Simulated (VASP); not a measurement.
# GaSb (Imm2) in VASP: a series of runs

Runs on GaSb. Level: PBEsol. Tasks: single point.

All numbers are computed with VASP 6.6.1; they aren't measurements. Logs are shortened: lines on timing, memory, paths and dates and some standing lists are left out, and cuts for length are marked.

## (1) The cell of the first run

The structure is orthorhombic, space group Imm2 (No. 44). Conventional cell: a = 4.311 Å, b = 4.365 Å, c = 6.096 Å, α = 90.00°, β = 90.00°, γ = 90.00°. Ga (site symmetry mm2) has 4 Sb at 2.65 to 2.66 Å within 3.5 Å. Within 3.5 Å of Sb (site symmetry mm2) lie 4 Ga at 2.65 to 2.66 Å.

## (2) Single point, PBEsol (strained cell)

The input, INCAR:

```
PREC = Accurate
ENCUT = 500
EDIFF = 1E-6
ISMEAR = 0
SIGMA = 0.1
LREAL = F
LASPH = T
NELM = 120
ALGO = Normal
ISIF = 2
LWAVE = F
LCHARG = F
GGA = PS
NBANDS = 16
GGA_COMPAT = F
```

The input, KPOINTS:

```
regular mesh
0
Gamma
  10 10 10
```

The input, POSCAR:

```
GaSb
1.0
    0.0190979402      3.0671291970      3.0480312568
    3.0671291970      0.0190979402      3.0480312568
    3.0862271372      3.0862271372      0.0000000000
Ga Sb
1 1
Direct
    0.0009194264      0.0009194264     -0.0009194264
    0.2490805736      0.2490805736      0.2509194264
```

Potentials or basis: VASP PAW PBE potentials, release 64 (Ga_d, Sb).

Run with:

```sh
> cat potpaw_PBE.64/Ga_d/POTCAR potpaw_PBE.64/Sb/POTCAR > POTCAR
> mpirun -np 1 vasp_std > vasp.out
```

OUTCAR:

```text
PREC = Accurate
   ENCUT = 500
   EDIFF = 1E-6
   ISMEAR = 0
   LREAL = F
   LASPH = T
   NELM = 120
   ISIF = 2
   GGA = PS

 ion  position               nearest neighbor table
   1  0.001  0.001  0.999-   2 2.65   2 2.65   2 2.66   2 2.66
   2  0.249  0.249  0.251-   1 2.65   1 2.65   1 2.66   1 2.66

  LATTYP: Found a body centered orthorhombic cell.
 ALAT       =     4.3105671419
 B/A-ratio  =     1.0125313283
 C/A-ratio  =     1.4142135624

  Lattice vectors:

 A1 = (   3.0671291970,   0.0190979402,  -3.0480312568)
 A2 = (  -3.0671291970,  -0.0190979402,  -3.0480312568)
 A3 = (   0.0190979402,   3.0671291970,   3.0480312568)

Analysis of symmetry for initial positions (statically):
=====================================================================
 Subroutine PRICEL returns:
 Original cell was already a primitive cell.

 Routine SETGRP: Setting up the symmetry group for a
 body centered orthorhombic supercell.

 Subroutine GETGRP returns: Found  4 space group operations
 (whereof  4 operations were pure point group operations)
 out of a pool of  8 trial point group operations.

The static configuration has the point symmetry C_2v.

Analysis of symmetry for dynamics (positions and initial velocities):
=====================================================================
 Subroutine PRICEL returns:
 Original cell was already a primitive cell.

 Routine SETGRP: Setting up the symmetry group for a
 body centered orthorhombic supercell.

 Subroutine GETGRP returns: Found  4 space group operations
 (whereof  4 operations were pure point group operations)
 out of a pool of  8 trial point group operations.

The dynamic configuration has the point symmetry C_2v.

 Subroutine INISYM returns: Found  4 space group operations
 (whereof  4 operations are pure point group operations),
 and found     1 'primitive' translations

----------------------------------------------------------------------------------------

                                     Primitive cell

  volume of cell :      57.3452

  direct lattice vectors                    reciprocal lattice vectors
     0.019097940  3.067129197  3.048031257    -0.164040313  0.164040313  0.164040313
     3.067129197  0.019097940  3.048031257     0.164040313 -0.164040313  0.164040313
     3.086227137  3.086227137  0.000000000     0.162010111  0.162010111 -0.164040313

  length of vectors
     4.324134686  4.324134686  4.364584274     0.284126156  0.284126156  0.281786756

  position of ions in fractional coordinates (direct lattice)
     0.000919426  0.000919426  0.999080574
     0.249080574  0.249080574  0.250919426

  ion indices of the primitive-cell ions
   primitive index   ion index
                 1           1
                 2           2

----------------------------------------------------------------------------------------

 KPOINTS: regular mesh

Automatic generation of k-mesh.
 Grid dimensions read from file:
 generate k-points for:   10   10   10

 Generating k-lattice:

  Cartesian coordinates                     Fractional coordinates (reciprocal lattice)
    -0.016404031  0.016404031  0.016404031     0.100000000  0.000000000  0.000000000
     0.016404031 -0.016404031  0.016404031     0.000000000  0.100000000  0.000000000
     0.016201011  0.016201011 -0.016404031    -0.000000000 -0.000000000  0.100000000

  Length of vectors
     0.028412616  0.028412616  0.028178676

  Shift w.r.t. Gamma in fractional coordinates (k-lattice)
     0.000000000  0.000000000  0.000000000

 Subroutine IBZKPT returns following result:
 ===========================================

 Found    171 irreducible k-points:

 Following reciprocal coordinates:
            Coordinates               Weight
  0.000000  0.000000  0.000000      1.000000
  0.100000  0.000000  0.000000      4.000000
  0.200000  0.000000  0.000000      4.000000
  0.300000 -0.000000  0.000000      4.000000
  0.400000  0.000000  0.000000      4.000000
  0.500000 -0.000000  0.000000      2.000000
[... 16 lines left out ...]
  0.300000  0.300000  0.000000      2.000000
  0.400000  0.300000  0.000000      4.000000
 [... further k-points ...]
   k-points           NKPTS =    171   k-points in BZ     NKDIM =    171   number of bands    NBANDS=     16
   number of dos      NEDOS =    301   number of ions     NIONS =      2
   total plane-waves  NPLWV =  32768
   dimension x,y,z NGX =    32 NGY =   32 NGZ =   32
   dimension x,y,z NGXF=    64 NGYF=   64 NGZF=   64
   ions per type =               1   1
   NGX,Y,Z   is equivalent  to a cutoff of  12.30, 12.30, 12.19 a.u.
   NGXF,Y,Z  is equivalent  to a cutoff of  24.61, 24.61, 24.38 a.u.
 SYSTEM =  unknown system
   PREC   = accura    normal or accurate (medium, high low for compatibility)
   ISTART =      0    job   : 0-new  1-cont  2-samecut
   ICHARG =      2    charge: 1-file 2-atom 10-const
   ISPIN  =      1    spin polarized calculation?
   LNONCOLLINEAR =      F non collinear calculations
   LSORBIT =      F    spin-orbit coupling
   LASPH  =      T    aspherical Exc in radial PAW
   ENCUT  =  500.0 eV  36.75 Ry    6.06 a.u.   7.88  7.88  7.96*2*pi/ulx,y,z
   NELM   =    120;   NELMIN=  2; NELMDL= -5     # of ELM steps
   EDIFF  = 0.1E-05   stopping-criterion for ELM
   LREAL  =      F    real-space projection
   EDIFFG = 0.1E-04   stopping-criterion for IOM
   NSW    =      0    number of steps for IOM
   IBRION =     -1    ionic relax: 0-MD 1-quasi-New 2-CG
   NFREE  =      0    steps in history (QN), initial steepest desc. (CG)
   ISIF   =      2    stress and relaxation
   ISYM   =      2    0-nonsym 1-usesym 2-fastsym
   POTIM  = 0.5000    time-step for ionic-motion
   TEBEG  =    0.0;   TEEND  =   0.0 temperature during run
   PSTRESS=    0.0 pullay stress
   NELECT =      18.0000    total number of electrons
   NUPDOWN=      -1.0000    fix difference up-down
   EMIN   =  10.00;   EMAX   =-10.00  energy-range for DOS
   EFERMI =   0.00;   METHOD = LEGACY
   ISMEAR =     0;   SIGMA  =   0.10  broadening in eV -4-tet -1-fermi 0-gaus
   EFERMI_NEDOS =   21; number of points for ismear=-14 and -15
   IALGO  =     38    algorithm
   IMIX   =      4    mixing-type and parameters
     AMIX     =   0.40;   BMIX     =  1.00
     AMIX_MAG =   1.60;   BMIX_MAG =  1.00
  volume/ion in A,a.u.               =      28.67       193.49
  Fermi-wavevector in a.u.,A,eV,Ry     =   1.112586  2.102482 16.841927  1.237847
  Thomas-Fermi vector in A             =   2.249161
   LORBIT       =      0    0 simple, 1 ext, 2 COOP (PROOUT), +10 PAW based schemes
   GGA     = PS    functional components
   LHFCALC =     F    Hartree Fock is set to
   AEXX    =    0.0000 exact exchange contribution
   IVDW    =     0    specifies the selected vdW correction
   LEPSILON=     F    determine dielectric tensor
   LRPA    =     F    only Hartree local field effects (RPA)
 non-spin polarized calculation
 Gauss-broadening in eV      SIGMA  =   0.10
  energy-cutoff  :      500.00
  volume of cell :       57.35
 maximum number of plane-waves:      1468
   NGX = 15   NGY = 15   NGZ = 15

 number of electron      17.9999989 magnetization

 Free energy of the ion-electron system (eV)
  ---------------------------------------------------
  ext. energy  EPLUGINS =         0.00000000
  ---------------------------------------------------
  free energy    TOTEN  =        -8.15216189 eV

  energy without entropy =       -8.15199725  energy(sigma->0) =       -8.15207957

 E-fermi :   4.7668     XC(G=0):  -9.2596

 val. band max:        4.7513721184   @ k =   0.0000   0.0000   0.0000
 cond. band min:       4.9993710013   @ k =   0.5000  -0.0000   0.0000
 fundamental gap:      0.2479988829
 Fermi energy:         4.7668269007

 k-point     1 :       0.0000    0.0000    0.0000
  band No.  band energies     occupation
      1     -10.2803      2.00000
      2     -10.2802      2.00000
      3     -10.2794      2.00000
      4     -10.2303      2.00000
      5     -10.2295      2.00000
      6      -6.7785      2.00000
[... 8 lines left out ...]
     15      13.2600      0.00000
     16      13.3609      0.00000

 k-point     2 :       0.1000    0.0000    0.0000
  band No.  band energies     occupation
      1     -10.2829      2.00000
      2     -10.2791      2.00000
      3     -10.2785      2.00000
      4     -10.2304      2.00000
      5     -10.2297      2.00000
      6      -6.6745      2.00000
[... 8 lines left out ...]
     15      12.5719      0.00000
     16      12.6807      0.00000

 k-point     3 :       0.2000    0.0000    0.0000
  band No.  band energies     occupation
      1     -10.2903      2.00000
      2     -10.2760      2.00000
      3     -10.2755      2.00000
      4     -10.2306      2.00000
      5     -10.2299      2.00000
      6      -6.3717      2.00000
[... 8 lines left out ...]
     15      12.1307      0.00000
     16      12.2467      0.00000

 k-point     4 :       0.3000   -0.0000    0.0000
  band No.  band energies     occupation
      1     -10.2993      2.00000
      2     -10.2726      2.00000
      3     -10.2722      2.00000
      4     -10.2304      2.00000
      5     -10.2299      2.00000
      6      -5.9071      2.00000
[... 8 lines left out ...]
     15      12.4435      0.00000
     16      12.5617      0.00000

 k-point     5 :       0.4000    0.0000    0.0000
  band No.  band energies     occupation
      1     -10.3064      2.00000
      2     -10.2701      2.00000
      3     -10.2699      2.00000
      4     -10.2299      2.00000
      5     -10.2295      2.00000
      6      -5.3927      2.00000
[... 8 lines left out ...]
     15      13.4668      0.00000
     16      13.5837      0.00000

 k-point     6 :       0.5000   -0.0000    0.0000
  band No.  band energies     occupation
      1     -10.3091      2.00000
      2     -10.2693      2.00000
      3     -10.2691      2.00000
      4     -10.2297      2.00000
      5     -10.2293      2.00000
      6      -5.1288      2.00000
[... 8 lines left out ...]
     15      14.5290      0.00000
     16      14.6473      0.00000

 k-point     7 :       0.1000    0.1000    0.0000
  band No.  band energies     occupation
      1     -10.2845      2.00000
      2     -10.2780      2.00000
      3     -10.2779      2.00000
      4     -10.2312      2.00000
      5     -10.2291      2.00000
      6      -6.6401      2.00000
[... 8 lines left out ...]
     15      11.8719      0.00000
     16      13.3895      0.00000

 k-point     8 :       0.2000    0.1000    0.0000
  band No.  band energies     occupation
      1     -10.2908      2.00000
      2     -10.2754      2.00000
      3     -10.2749      2.00000
      4     -10.2321      2.00000
      5     -10.2289      2.00000
      6      -6.4031      2.00000
[... 8 lines left out ...]
     15      12.1045      0.00000
     16      13.0390      0.00000

 k-point     9 :       0.3000    0.1000    0.0000
  band No.  band energies     occupation
      1     -10.2988      2.00000
      2     -10.2725      2.00000
      3     -10.2714      2.00000
      4     -10.2325      2.00000
      5     -10.2287      2.00000
      6      -5.9883      2.00000
[... 8 lines left out ...]
     15      12.5882      0.00000
     16      13.1272      0.00000
[... 172 lines left out ...]
 k-point    19 :       0.5000    0.2000    0.0000
  band No.  band energies     occupation
      1     -10.3131      2.00000
      2     -10.2661      2.00000
      3     -10.2640      2.00000
      4     -10.2341      2.00000
      5     -10.2283      2.00000
      6      -4.9384      2.00000
[... 8 lines left out ...]
     15      14.5904      0.00000
     16      14.6237      0.00000

 k-point    20 :      -0.4000    0.2000    0.0000
  band No.  band energies     occupation
      1     -10.3128      2.00000
      2     -10.2663      2.00000
      3     -10.2648      2.00000
      4     -10.2323      2.00000
      5     -10.2298      2.00000
      6      -4.8579      2.00000
[... 8 lines left out ...]
     15      13.0663      0.00000
     16      14.2158      0.00000

 k-point    21 :      -0.3000    0.2000    0.0000
  band No.  band energies     occupation
      1     -10.3090      2.00000
      2     -10.2674      2.00000
      3     -10.2673      2.00000
      4     -10.2311      2.00000
      5     -10.2307      2.00000
      6      -5.2414      2.00000
[... 8 lines left out ...]
     15      13.1817      0.00000
     16      14.7757      0.00000

 k-point    22 :      -0.2000    0.2000    0.0000
  band No.  band energies     occupation
      1     -10.3028      2.00000
      2     -10.2711      2.00000
      3     -10.2691      2.00000
      4     -10.2316      2.00000
      5     -10.2299      2.00000
      6      -5.7409      2.00000
[... 8 lines left out ...]
     15      13.5323      0.00000
     16      14.0625      0.00000

 k-point    23 :       0.3000    0.3000    0.0000
  band No.  band energies     occupation
      1     -10.3110      2.00000
      2     -10.2644      2.00000
      3     -10.2639      2.00000
      4     -10.2378      2.00000
      5     -10.2267      2.00000
      6      -5.5895      2.00000
[... 8 lines left out ...]
     15      14.4273      0.00000
     16      14.6605      0.00000

 k-point    24 :       0.4000    0.3000    0.0000
  band No.  band energies     occupation
      1     -10.3164      2.00000
      2     -10.2619      2.00000
      3     -10.2608      2.00000
      4     -10.2389      2.00000
      5     -10.2264      2.00000
      6      -5.1589      2.00000
[... 8 lines left out ...]
     15      15.0132      0.00000
     16      15.1142      0.00000

 [... further k-points ...]

------------------------ aborting loop because EDIFF is reached ----------------------------------------

  FORCE on cell =-STRESS in cart. coord.  units (eV):
  Direction    XX          YY          ZZ          XY          YZ          ZX
  --------------------------------------------------------------------------------------
  -------------------------------------------------------------------------------------
  Total       -0.0878409     -0.0878409      0.0063653     -0.1712752      0.0000000      0.0000000
  in kB       -2.4542027     -2.4542027      0.1778401     -4.7852913      0.0000000      0.0000000
  external PRESSURE =      -1.5768551 kB  Pullay stress =       0.0000000 kB

 VOLUME and BASIS-vectors are now :
 -----------------------------------------------------------------------------
  energy-cutoff  :      500.00
  volume of cell :       57.35
      direct lattice vectors                 reciprocal lattice vectors
     0.019097940  3.067129197  3.048031257    -0.164040313  0.164040313  0.164040313
     3.067129197  0.019097940  3.048031257     0.164040313 -0.164040313  0.164040313
     3.086227137  3.086227137  0.000000000     0.162010111  0.162010111 -0.164040313

 POSITION                                       TOTAL-FORCE (eV/Angst)
 -----------------------------------------------------------------------------------
      3.08623      3.08623      0.00560         0.000000      0.000000      0.000980
      1.54311      1.54311      1.51841        -0.000000     -0.000000     -0.000980
 -----------------------------------------------------------------------------------
    total drift:                                0.000002      0.000002     -0.000436

  FREE ENERGIE OF THE ION-ELECTRON SYSTEM (eV)
  ---------------------------------------------------
  free  energy   TOTEN  =        -8.1521618906 eV

  energy  without entropy=       -8.1519972490  energy(sigma->0) =       -8.15207957
```

Wall time 2 min (1 thread of Intel Xeon 8481C, shared host); peak memory 0.29 GiB.

Results:

| Quantity | Value |
| --- | --- |
| Free energy | -8.1522 eV |
| Pressure | -0.2 GPa |
| Band gap on the k mesh | zero (filled and empty bands touch) |

Stress tensor (GPa, compression positive):
```
-0.25 -0.48  0.00
-0.48 -0.25  0.00
 0.00  0.00  0.02
```

Caveat: the cell differs from its parent crystal (strained cell); semilocal functionals underestimate gaps, and a narrow one can read as zero; the PAW data sets were made with another functional, which shifts forces and pressure a little; spin-orbit coupling is left out, which moves the levels of the heavy elements.

## (3) Single point, PBEsol (strained cell)

The input, INCAR:

```
  PREC = Accurate
  ENCUT = 500
  EDIFF = 1E-6
  ISMEAR = 0
  SIGMA = 0.1
  LREAL = False
  LASPH = True
  NELM = 120
  ALGO = Normal
  ISIF = 2
  LWAVE = False
  LCHARG = False
  GGA = PS
  NBANDS = 16
  GGA_COMPAT = False
```

KPOINTS is that of step 2.

The input, POSCAR:

```
GaSb
1.0
    0.0158271479      3.0703999893      3.0423108113
    3.0703999893      0.0158271479      3.0423108113
    3.0862271372      3.0862271372      0.0000000000
Ga Sb
1 1
Direct
    0.0007745189      0.0007745189     -0.0007745189
    0.2492254811      0.2492254811      0.2507745189
```

Potentials or basis: VASP PAW PBE potentials, release 64 (Ga_d, Sb).

Run with:

```sh
> cat potpaw_PBE.64/Ga_d/POTCAR potpaw_PBE.64/Sb/POTCAR > POTCAR
> mpirun -np 1 vasp_std > vasp.out
```

Run time: 1.7 min. Hardware: 1 thread of Intel Xeon 8481C, shared host; peak memory 0.29 GiB.

Results (log left out):

```
Free energy            : -8.1523 eV
Pressure               : -0.2 GPa
Band gap on the k mesh : 0.02 eV
```

Stress tensor (GPa, compression positive):
```
-0.30 -0.39  0.00
-0.39 -0.30  0.00
 0.00  0.00  0.09
```

Levels at points of the mesh, in eV from the valence-band top:
```csv
k point,band 5,band 6,band 7,band 8,band 9,band 10,band 11,band 12,band 13,band 14
"(0.00, 0.00, 0.00)",-14.96,-11.51,-0.08,-0.06,0.00,0.02,2.70,2.72,2.79,5.60
"(0.50, 0.00, 0.00)",-14.96,-9.87,-6.40,-1.25,-1.15,0.27,3.64,3.71,6.27,9.24
"(0.50, 0.50, 0.00)",-14.96,-9.04,-6.82,-2.69,-2.58,0.76,1.12,8.61,8.66,9.96
"(0.00, 0.00, 0.50)",-14.96,-9.91,-6.41,-1.17,-1.13,0.37,3.70,3.73,6.32,9.15
"(0.50, 0.00, 0.50)",-14.96,-9.07,-6.86,-2.59,-2.58,0.84,1.16,8.61,8.62,9.93
```

Caveat: the cell differs from its parent crystal (strained cell); the smearing spreads over this small gap; semilocal functionals underestimate gaps, and a narrow one can read as zero; the PAW data sets were made with another functional, which shifts forces and pressure a little; spin-orbit coupling is left out, which moves the levels of the heavy elements. A k mesh can miss the band edges.

The gap in the log of VASP goes by the Fermi energy; the results here count the filled bands.